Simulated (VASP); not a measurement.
# BSe2 (Cmce) in VASP: single point with PBE

Aim: the single point of BSe2 with PBE.

All numbers are computed with VASP 6.6.1; they aren't measurements. Logs are shortened: lines on timing, memory, paths and dates and some standing lists are left out, and cuts for length are marked.

## Step 1: The cell of the first run

Symmetry: Cmce, No. 64, orthorhombic system. The conventional cell has a = 6.320 Å, b = 5.600 Å, c = 8.749 Å, α = 90.00°, β = 90.00°, γ = 90.00°. Within 2.1 Å of B (site symmetry 2/m) lie 2 Se at 1.61 Å. Se (site symmetry m) has 1 B at 1.61 Å within 2.1 Å.

## Step 2: Single point, PBE

INCAR

```
SYSTEM = BSe2
PREC = Accurate ; ENCUT = 500
EDIFF = 1E-6 ; ISMEAR = 1
SIGMA = 0.0277 ; LREAL = .FALSE.
LASPH = .TRUE. ; NELM = 120
ALGO = Normal ; ISIF = 2
LWAVE = .FALSE. ; LCHARG = .FALSE.
GGA = PE ; NBANDS = 24
ISYM = 0 ; GGA_COMPAT = .FALSE.
```

KPOINTS

```
Automatic mesh
0
G
  4 4 2
  0 0 0
```

POSCAR

```
BSe2
1.0
    3.1597980000      2.8002310000      0.0000000000
    3.1597980000     -2.8002310000      0.0000000000
    0.0000000000      0.0000000000     -8.7486950000
B Se
2 4
Direct
    0.0000000000      0.0000000000      0.0000000000
    0.5000000000      0.5000000000      0.5000000000
    0.2139400000      0.7860600000      0.8766900000
    0.2860600000      0.7139400000      0.3766900000
    0.7860600000      0.2139400000      0.1233100000
    0.7139400000      0.2860600000      0.6233100000
```

Potentials or basis: VASP PAW PBE potentials, release 64 (B, Se).

The run is started by

```console
> cat potpaw_PBE.64/B/POTCAR potpaw_PBE.64/Se/POTCAR > POTCAR
> mpirun -np 1 vasp_std > vasp.out
```

OUTCAR:

```text
SYSTEM = BSe2
   PREC = Accurate
   ENCUT = 500
   EDIFF = 1E-6
   ISMEAR = 1
   LREAL = .FALSE.
   LASPH = .TRUE.
   NELM = 120
   ISIF = 2
   GGA = PE
   ISYM = 0

 ion  position               nearest neighbor table
   1  0.000  0.000  0.000-   5 1.61   3 1.61
   2  0.500  0.500  0.500-   4 1.61   6 1.61
   3  0.214  0.786  0.877-   1 1.61
   4  0.286  0.714  0.377-   2 1.61
   5  0.786  0.214  0.123-   1 1.61
   6  0.714  0.286  0.623-   2 1.61

IMPORTANT INFORMATION: All symmetrisations will be switched off!
NOSYMM: (Re-)initialisation of all symmetry stuff for point group C_1.

----------------------------------------------------------------------------------------

                                     Primitive cell

  volume of cell :     154.8198

  direct lattice vectors                    reciprocal lattice vectors
     3.159798000  2.800231000  0.000000000     0.158237963  0.178556698  0.000000000
     3.159798000 -2.800231000  0.000000000     0.158237963 -0.178556698  0.000000000
     0.000000000  0.000000000 -8.748695000     0.000000000  0.000000000 -0.114302762

  length of vectors
     4.222039443  4.222039443  8.748695000     0.238582789  0.238582789  0.114302762

  position of ions in fractional coordinates (direct lattice)
     0.000000000  0.000000000  0.000000000
     0.500000000  0.500000000  0.500000000
     0.213940000  0.786060000  0.876690000
     0.286060000  0.713940000  0.376690000
     0.786060000  0.213940000  0.123310000
     0.713940000  0.286060000  0.623310000

  ion indices of the primitive-cell ions
   primitive index   ion index
                 1           1
                 2           2
                 3           3
                 4           4
                 5           5
                 6           6

----------------------------------------------------------------------------------------

 KPOINTS: Automatic mesh

Automatic generation of k-mesh.
 Grid dimensions read from file:
 generate k-points for:    4    4    2

 Generating k-lattice:

  Cartesian coordinates                     Fractional coordinates (reciprocal lattice)
     0.039559491  0.044639174  0.000000000     0.250000000 -0.000000000  0.000000000
     0.039559491 -0.044639174  0.000000000    -0.000000000  0.250000000  0.000000000
     0.000000000  0.000000000 -0.057151381     0.000000000  0.000000000  0.500000000
[... 52 lines left out ...]
   EDIFF  = 0.1E-05   stopping-criterion for ELM
   LREAL  =      F    real-space projection
   EDIFFG = 0.1E-04   stopping-criterion for IOM
   NSW    =      0    number of steps for IOM
   IBRION =     -1    ionic relax: 0-MD 1-quasi-New 2-CG
   NFREE  =      0    steps in history (QN), initial steepest desc. (CG)
   ISIF   =      2    stress and relaxation
   ISYM   =      0    0-nonsym 1-usesym 2-fastsym
   POTIM  = 0.5000    time-step for ionic-motion
   TEBEG  =    0.0;   TEEND  =   0.0 temperature during run
   PSTRESS=    0.0 pullay stress
   NELECT =      30.0000    total number of electrons
   NUPDOWN=      -1.0000    fix difference up-down
   EMIN   =  10.00;   EMAX   =-10.00  energy-range for DOS
   EFERMI =   0.00;   METHOD = LEGACY
   ISMEAR =     1;   SIGMA  =   0.03  broadening in eV -4-tet -1-fermi 0-gaus
   EFERMI_NEDOS =   21; number of points for ismear=-14 and -15
   IALGO  =     38    algorithm
   IMIX   =      4    mixing-type and parameters
     AMIX     =   0.40;   BMIX     =  1.00
     AMIX_MAG =   1.60;   BMIX_MAG =  1.00
  volume/ion in A,a.u.               =      25.80       174.13
  Fermi-wavevector in a.u.,A,eV,Ry     =   0.947341  1.790215 12.210622  0.897455
  Thomas-Fermi vector in A             =   2.075425
   LORBIT       =      0    0 simple, 1 ext, 2 COOP (PROOUT), +10 PAW based schemes
   GGA     = PE    functional components
   LHFCALC =     F    Hartree Fock is set to
   AEXX    =    0.0000 exact exchange contribution
   IVDW    =     0    specifies the selected vdW correction
   LEPSILON=     F    determine dielectric tensor
   LRPA    =     F    only Hartree local field effects (RPA)
 non-spin polarized calculation
 Methfessel and Paxton  Order N= 1 SIGMA  =   0.03
  energy-cutoff  :      500.00
  volume of cell :      154.82
 maximum number of plane-waves:      3956
 NGX is ok and might be reduce to    32

 number of electron      30.0000000 magnetization

 Free energy of the ion-electron system (eV)
  ---------------------------------------------------
  ext. energy  EPLUGINS =         0.00000000
  ---------------------------------------------------
  free energy    TOTEN  =       -21.59867449 eV

  energy without entropy =      -21.59946516  energy(sigma->0) =      -21.59893805

 E-fermi :   0.2596     XC(G=0):  -8.1442

 val. band max:        0.2401868342   @ k =  -0.2500   0.2500   0.0000
 cond. band min:       0.2756451878   @ k =   0.5000   0.2500   0.5000
 fundamental gap:      0.0354583535
 Fermi energy:         0.2595601471

 k-point     1 :       0.0000    0.0000    0.0000
  band No.  band energies     occupation
      1     -13.4811      2.00000
      2     -13.0899      2.00000
      3     -12.4279      2.00000
      4     -12.0331      2.00000
      5      -4.2911      2.00000
      6      -3.9626      2.00000
[... 529 lines left out ...]
     23       8.3374      0.00000
     24       8.3374      0.00000

------------------------ aborting loop because EDIFF is reached ----------------------------------------

  FORCE on cell =-STRESS in cart. coord.  units (eV):
  Direction    XX          YY          ZZ          XY          YZ          ZX
  --------------------------------------------------------------------------------------
  -------------------------------------------------------------------------------------
  Total        0.4984675     32.5528020     25.0104303     -0.0000011     -0.0001820      0.0000007
  in kB        5.1584710    336.8778898    258.8244472     -0.0000114     -0.0018835      0.0000070
  external PRESSURE =     200.2869360 kB  Pullay stress =       0.0000000 kB

 VOLUME and BASIS-vectors are now :
 -----------------------------------------------------------------------------
  energy-cutoff  :      500.00
  volume of cell :      154.82
      direct lattice vectors                 reciprocal lattice vectors
     3.159798000  2.800231000  0.000000000     0.158237963  0.178556698  0.000000000
     3.159798000 -2.800231000  0.000000000     0.158237963 -0.178556698  0.000000000
     0.000000000  0.000000000 -8.748695000     0.000000000  0.000000000 -0.114302762

 POSITION                                       TOTAL-FORCE (eV/Angst)
 -----------------------------------------------------------------------------------
      0.00000      0.00000      0.00000        -0.000000     -0.000001     -0.000001
      3.15980      0.00000     -4.37435        -0.000000     -0.000002      0.000002
      3.15980     -1.60207     -7.66989         0.000000      6.500023      5.616397
      3.15980     -1.19816     -3.29555        -0.000000     -6.500027      5.616329
      3.15980      1.60207     -1.07880         0.000000     -6.500023     -5.616396
      3.15980      1.19816     -5.45315         0.000000      6.500029     -5.616331
 -----------------------------------------------------------------------------------
    total drift:                                0.000002     -0.000001      0.000001

  FREE ENERGIE OF THE ION-ELECTRON SYSTEM (eV)
  ---------------------------------------------------
  free  energy   TOTEN  =       -21.5986744933 eV

  energy  without entropy=      -21.5994651599  energy(sigma->0) =      -21.59893805
```

Wall time 87 s (1 thread of Intel Xeon (Emerald Rapids), shared host); peak memory 0.25 GiB.

Results:

| Quantity | Value |
| --- | --- |
| Free energy | -21.5987 eV |
| Pressure | 20.0 GPa |
| Largest force | 8.590 eV/Å |
| Band gap on the k mesh | zero (bands 15 and 16 overlap by 0.76 eV) |

Forces in eV/Å, atoms in the order of the input:
```
B    0.000  0.000  0.000
B    0.000  0.000  0.000
Se   0.000  6.500  5.616
Se   0.000 -6.500  5.616
Se   0.000 -6.500 -5.616
Se   0.000  6.500 -5.616
```

Levels at points of the mesh, in eV from the Fermi level:
| k point | band 12 | band 13 | band 14 | band 15 | band 16 | band 17 | band 18 | band 19 |
| --- | --- | --- | --- | --- | --- | --- | --- | --- |
| (0.00, 0.00, 0.00) | -1.28 | -1.05 | -0.79 | -0.66 | -0.12 | 3.48 | 3.78 | 4.58 |
| (0.50, 0.00, 0.00) | -1.75 | -0.43 | -0.43 | 0.14 | 0.14 | 4.08 | 4.08 | 5.09 |
| (0.00, 0.50, 0.00) | -1.75 | -0.43 | -0.43 | 0.14 | 0.14 | 4.08 | 4.08 | 5.09 |
| (0.50, 0.50, 0.00) | -1.95 | -1.36 | -1.18 | -0.36 | 0.53 | 3.79 | 4.76 | 6.18 |
| (0.00, 0.00, 0.50) | -1.45 | -0.77 | -0.77 | -0.44 | -0.44 | 4.01 | 4.01 | 4.61 |
| (0.50, 0.00, 0.50) | -1.69 | -0.60 | -0.60 | 0.20 | 0.20 | 4.12 | 4.12 | 5.29 |
| (0.00, 0.50, 0.50) | -1.69 | -0.60 | -0.60 | 0.20 | 0.20 | 4.12 | 4.12 | 5.29 |
| (0.50, 0.50, 0.50) | -2.40 | -0.91 | -0.91 | -0.32 | -0.32 | 5.10 | 5.10 | 5.62 |

Caveat: the k points lie up to 0.37 Å⁻¹ apart, too coarse for converged energies and pressures of a metal; forces of over 1 eV/Å act on the atoms, so gaps and moduli don't describe the material at rest.

The gap in the log of VASP goes by the Fermi energy; the results here count the filled bands.